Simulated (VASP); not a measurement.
# Na (Im-3m) in VASP: a series of runs

Runs on Na. Level: LDA. Tasks: single point, relaxation of cell and atoms.

Program: VASP 6.6.1. These are calculated values, not measurements. Logs are shortened: lines on timing, memory, paths and dates and some standing lists are left out, and cuts for length are marked.

## 1. The cell of the first run

It takes space group Im-3m (No. 229, cubic). The conventional cell has a = 3.931 Å, b = 3.931 Å, c = 3.931 Å, α = 90.00°, β = 90.00°, γ = 90.00°. Na (site symmetry m-3m) has 14 Na at 3.40 to 3.93 Å within 4.5 Å.

## 2. Single point, LDA

Input file INCAR:

```
PREC     = Accurate       # precision mode
ENCUT    = 500            # plane-wave cutoff, eV
EDIFF    = 1E-6           # SCF threshold, eV
ISMEAR   = -1             # smearing method
SIGMA    = 0.1            # smearing width, eV
LREAL    = False          # projectors in reciprocal space
LASPH    = True           # aspherical terms in the spheres
NELM     = 120            # most SCF steps
ALGO     = Normal         # electronic algorithm
ISIF     = 2              # what is computed and relaxed
LWAVE    = False          # write WAVECAR
LCHARG   = True           # write CHGCAR
LELF     = True           # ELF
LVHAR    = True         
NBANDS   = 10             # bands
GGA_COMPAT= False
```

Input file KPOINTS:

```
Automatic mesh
0
Gamma
  18 18 18
```

Input file POSCAR:

```
Na
1.0
   -1.9652979769      1.9652979769      1.9652979769
    1.9652979769     -1.9652979769      1.9652979769
    1.9652979769      1.9652979769     -1.9652979769
Na
1
Direct
    0.0000000000      0.0000000000      0.0000000000
```

Potentials or basis: VASP PAW LDA potentials, release 64 (Na_pv).

Launch:

```
$ cat potpaw_LDA.64/Na_pv/POTCAR > POTCAR
$ mpirun -np 1 vasp_std > vasp.out
```

OUTCAR:

```text
PREC = Accurate
   ENCUT = 500
   EDIFF = 1E-6
   ISMEAR = -1
   LREAL = False
   LASPH = True
   NELM = 120
   ISIF = 2

 ion  position               nearest neighbor table
   1  0.000  0.000  0.000-

  LATTYP: Found a body centered cubic cell.
 ALAT       =     3.9305959538

  Lattice vectors:

 A1 = (  -1.9652979769,   1.9652979769,   1.9652979769)
 A2 = (   1.9652979769,  -1.9652979769,   1.9652979769)
 A3 = (   1.9652979769,   1.9652979769,  -1.9652979769)

Analysis of symmetry for initial positions (statically):
=====================================================================
 Subroutine PRICEL returns:
 Original cell was already a primitive cell.

 Routine SETGRP: Setting up the symmetry group for a
 body centered cubic supercell.

 Subroutine GETGRP returns: Found 48 space group operations
 (whereof 48 operations were pure point group operations)
 out of a pool of 48 trial point group operations.

The static configuration has the point symmetry O_h .

Analysis of symmetry for dynamics (positions and initial velocities):
=====================================================================
 Subroutine PRICEL returns:
 Original cell was already a primitive cell.

 Routine SETGRP: Setting up the symmetry group for a
 body centered cubic supercell.

 Subroutine GETGRP returns: Found 48 space group operations
 (whereof 48 operations were pure point group operations)
 out of a pool of 48 trial point group operations.

The dynamic configuration has the point symmetry O_h .

 Subroutine INISYM returns: Found 48 space group operations
 (whereof 48 operations are pure point group operations),
 and found     1 'primitive' translations

----------------------------------------------------------------------------------------

                                     Primitive cell

  volume of cell :      30.3630

  direct lattice vectors                    reciprocal lattice vectors
    -1.965297977  1.965297977  1.965297977     0.000000000  0.254414346  0.254414346
     1.965297977 -1.965297977  1.965297977     0.254414346  0.000000000  0.254414346
     1.965297977  1.965297977 -1.965297977     0.254414346  0.254414346  0.000000000

  length of vectors
     3.403995948  3.403995948  3.403995948     0.359796219  0.359796219  0.359796219

  position of ions in fractional coordinates (direct lattice)
     0.000000000  0.000000000  0.000000000

  ion indices of the primitive-cell ions
   primitive index   ion index
                 1           1

----------------------------------------------------------------------------------------

 KPOINTS: Automatic mesh

Automatic generation of k-mesh.
 Grid dimensions read from file:
 generate k-points for:   18   18   18

 Generating k-lattice:

  Cartesian coordinates                     Fractional coordinates (reciprocal lattice)
     0.000000000  0.014134130  0.014134130     0.055555556  0.000000000  0.000000000
     0.014134130  0.000000000  0.014134130     0.000000000  0.055555556  0.000000000
     0.014134130  0.014134130  0.000000000     0.000000000  0.000000000  0.055555556

  Length of vectors
     0.019988679  0.019988679  0.019988679

  Shift w.r.t. Gamma in fractional coordinates (k-lattice)
     0.000000000  0.000000000  0.000000000

 Subroutine IBZKPT returns following result:
 ===========================================

 Found    195 irreducible k-points:

 Following reciprocal coordinates:
            Coordinates               Weight
  0.000000  0.000000  0.000000      1.000000
  0.055556  0.000000  0.000000     12.000000
  0.111111  0.000000  0.000000     12.000000
  0.166667  0.000000  0.000000     12.000000
  0.222222  0.000000  0.000000     12.000000
  0.277778  0.000000  0.000000     12.000000
[... 16 lines left out ...]
  0.333333  0.111111  0.000000     48.000000
  0.388889  0.111111  0.000000     48.000000
 [... further k-points ...]
   k-points           NKPTS =    195   k-points in BZ     NKDIM =    195   number of bands    NBANDS=     10
   number of dos      NEDOS =    301   number of ions     NIONS =      1
   total plane-waves  NPLWV =  21952
   dimension x,y,z NGX =    28 NGY =   28 NGZ =   28
   dimension x,y,z NGXF=    56 NGYF=   56 NGZF=   56
   ions per type =               1
   NGX,Y,Z   is equivalent  to a cutoff of  13.67, 13.67, 13.67 a.u.
   NGXF,Y,Z  is equivalent  to a cutoff of  27.35, 27.35, 27.35 a.u.
 SYSTEM =  unknown system
   PREC   = accura    normal or accurate (medium, high low for compatibility)
   ISTART =      0    job   : 0-new  1-cont  2-samecut
   ICHARG =      2    charge: 1-file 2-atom 10-const
   ISPIN  =      1    spin polarized calculation?
   LNONCOLLINEAR =      F non collinear calculations
   LSORBIT =      F    spin-orbit coupling
   LASPH  =      T    aspherical Exc in radial PAW
   ENCUT  =  500.0 eV  36.75 Ry    6.06 a.u.   6.21  6.21  6.21*2*pi/ulx,y,z
   NELM   =    120;   NELMIN=  2; NELMDL= -5     # of ELM steps
   EDIFF  = 0.1E-05   stopping-criterion for ELM
   LREAL  =      F    real-space projection
   EDIFFG = 0.1E-04   stopping-criterion for IOM
   NSW    =      0    number of steps for IOM
   IBRION =     -1    ionic relax: 0-MD 1-quasi-New 2-CG
   NFREE  =      0    steps in history (QN), initial steepest desc. (CG)
   ISIF   =      2    stress and relaxation
   ISYM   =      2    0-nonsym 1-usesym 2-fastsym
   POTIM  = 0.5000    time-step for ionic-motion
   TEBEG  =    0.0;   TEEND  =   0.0 temperature during run
   PSTRESS=    0.0 pullay stress
   NELECT =       7.0000    total number of electrons
   NUPDOWN=      -1.0000    fix difference up-down
   EMIN   =  10.00;   EMAX   =-10.00  energy-range for DOS
   EFERMI =   0.00;   METHOD = LEGACY
   ISMEAR =    -1;   SIGMA  =   0.10  broadening in eV -4-tet -1-fermi 0-gaus
   EFERMI_NEDOS =   21; number of points for ismear=-14 and -15
   IALGO  =     38    algorithm
   IMIX   =      4    mixing-type and parameters
     AMIX     =   0.40;   BMIX     =  1.00
     AMIX_MAG =   1.60;   BMIX_MAG =  1.00
  volume/ion in A,a.u.               =      30.36       204.90
  Fermi-wavevector in a.u.,A,eV,Ry     =   1.003828  1.896959 13.710179  1.007670
  Thomas-Fermi vector in A             =   2.136404
   LORBIT       =      0    0 simple, 1 ext, 2 COOP (PROOUT), +10 PAW based schemes
   GGA     = CA    functional components
   LHFCALC =     F    Hartree Fock is set to
   AEXX    =    0.0000 exact exchange contribution
   IVDW    =     0    specifies the selected vdW correction
   LEPSILON=     F    determine dielectric tensor
   LRPA    =     F    only Hartree local field effects (RPA)
 non-spin polarized calculation
  energy-cutoff  :      500.00
  volume of cell :       30.36
 maximum number of plane-waves:       784
 NGX is ok and might be reduce to    28

 number of electron       6.9999996 magnetization

 Free energy of the ion-electron system (eV)
  ---------------------------------------------------
  ext. energy  EPLUGINS =         0.00000000
  ---------------------------------------------------
  free energy    TOTEN  =        -1.45308645 eV

  energy without entropy =       -1.43948589  energy(sigma->0) =       -1.44628617

 E-fermi :   0.7841     XC(G=0):  -7.3146

 val. band max:        0.7153357569   @ k =  -0.3333   0.3333   0.2778
 cond. band min:       0.8257230455   @ k =   0.3333   0.1667   0.0000
 fundamental gap:      0.1103872887
 Fermi energy:         0.7841157365

 k-point     1 :       0.0000    0.0000    0.0000
  band No.  band energies     occupation
      1     -24.0288      2.00000
      2     -24.0288      2.00000
      3     -24.0288      2.00000
      4      -2.9503      2.00000
      5      13.7439      0.00000
      6      13.7439      0.00000
      7      13.7439      0.00000
      8      14.9897      0.00000
      9      14.9897      0.00000
     10      15.7499      0.00000

 k-point     2 :       0.0556    0.0000    0.0000
  band No.  band energies     occupation
      1     -24.0310      2.00000
      2     -24.0295      2.00000
      3     -24.0288      2.00000
      4      -2.8876      2.00000
      5      12.9506      0.00000
      6      13.3327      0.00000
      7      13.5541      0.00000
      8      14.4594      0.00000
      9      14.4632      0.00000
     10      16.1210      0.00000

 k-point     3 :       0.1111    0.0000    0.0000
  band No.  band energies     occupation
      1     -24.0374      2.00000
      2     -24.0316      2.00000
      3     -24.0288      2.00000
      4      -2.6999      2.00000
      5      11.3855      0.00000
      6      12.6044      0.00000
      7      13.1371      0.00000
      8      13.7365      0.00000
      9      14.2750      0.00000
     10      16.3472      0.00000

 k-point     4 :       0.1667    0.0000    0.0000
  band No.  band energies     occupation
      1     -24.0473      2.00000
      2     -24.0347      2.00000
      3     -24.0288      2.00000
      4      -2.3890      2.00000
      5       9.7860      0.00000
      6      11.8931      0.00000
      7      12.6778      0.00000
      8      13.0845      0.00000
      9      14.0542      0.00000
     10      16.4397      0.00000
[... 222 lines left out ...]
 k-point    22 :       0.2778    0.1111    0.0000
  band No.  band energies     occupation
      1     -24.0837      2.00000
      2     -24.0478      2.00000
      3     -24.0319      2.00000
      4      -0.5707      2.00000
      5       5.5796      0.00000
      6       8.5873      0.00000
      7      11.0101      0.00000
      8      12.7138      0.00000
      9      14.8120      0.00000
     10      16.2883      0.00000

 k-point    23 :       0.3333    0.1111    0.0000
  band No.  band energies     occupation
      1     -24.0918      2.00000
      2     -24.0517      2.00000
      3     -24.0320      2.00000
      4       0.1929      1.99460
      5       4.3299      0.00000
      6       8.3049      0.00000
      7      10.7597      0.00000
      8      12.4732      0.00000
      9      14.6908      0.00000
     10      16.7645      0.00000

 k-point    24 :       0.3889    0.1111    0.0000
  band No.  band energies     occupation
      1     -24.0970      2.00000
      2     -24.0542      2.00000
      3     -24.0320      2.00000
      4       1.0485      0.13269
      5       3.1819      0.00000
      6       8.1361      0.00000
      7      10.6075      0.00000
      8      12.3248      0.00000
      9      14.5876      0.00000
     10      17.3208      0.00000

 [... further k-points ...]

------------------------ aborting loop because EDIFF is reached ----------------------------------------

  FORCE on cell =-STRESS in cart. coord.  units (eV):
  Direction    XX          YY          ZZ          XY          YZ          ZX
  --------------------------------------------------------------------------------------
  -------------------------------------------------------------------------------------
  Total        0.1795489      0.1795489      0.1795489      0.0000000      0.0000000      0.0000000
  in kB        9.4743214      9.4743214      9.4743214      0.0000000      0.0000000      0.0000000
  external PRESSURE =       9.4743214 kB  Pullay stress =       0.0000000 kB

 VOLUME and BASIS-vectors are now :
 -----------------------------------------------------------------------------
  energy-cutoff  :      500.00
  volume of cell :       30.36
      direct lattice vectors                 reciprocal lattice vectors
    -1.965297977  1.965297977  1.965297977     0.000000000  0.254414346  0.254414346
     1.965297977 -1.965297977  1.965297977     0.254414346  0.000000000  0.254414346
     1.965297977  1.965297977 -1.965297977     0.254414346  0.254414346  0.000000000

 POSITION                                       TOTAL-FORCE (eV/Angst)
 -----------------------------------------------------------------------------------
      0.00000      0.00000      0.00000         0.000000      0.000000     -0.000000
 -----------------------------------------------------------------------------------
    total drift:                                0.000000     -0.000000     -0.000000

  FREE ENERGIE OF THE ION-ELECTRON SYSTEM (eV)
  ---------------------------------------------------
  free  energy   TOTEN  =        -1.4530864484 eV

  energy  without entropy=       -1.4394858876  energy(sigma->0) =       -1.44628617
```

It took 40 s on 1 thread of Intel Xeon 8481C, shared host; peak memory 0.16 GiB.

What came out:

```
Free energy            : -1.4531 eV
Pressure               : 0.9 GPa
Band gap on the k mesh : zero (an odd number of electrons rules out a gap without spin polarisation)
```

Levels at points of the mesh, in eV from the Fermi level:
| k point | band 1 | band 2 | band 3 | band 4 | band 5 | band 6 |
| --- | --- | --- | --- | --- | --- | --- |
| (0.00, 0.00, 0.00) | -24.81 | -24.81 | -24.81 | -3.73 | 12.96 | 12.96 |
| (0.50, 0.00, 0.00) | -24.89 | -24.84 | -24.81 | 0.83 | 1.40 | 9.03 |
| (0.50, 0.50, 0.50) | -24.86 | -24.86 | -24.86 | 4.89 | 4.89 | 5.57 |

(Continued in part 2 of 2.)

The gap in the log of VASP goes by the Fermi energy; the results here count the filled bands.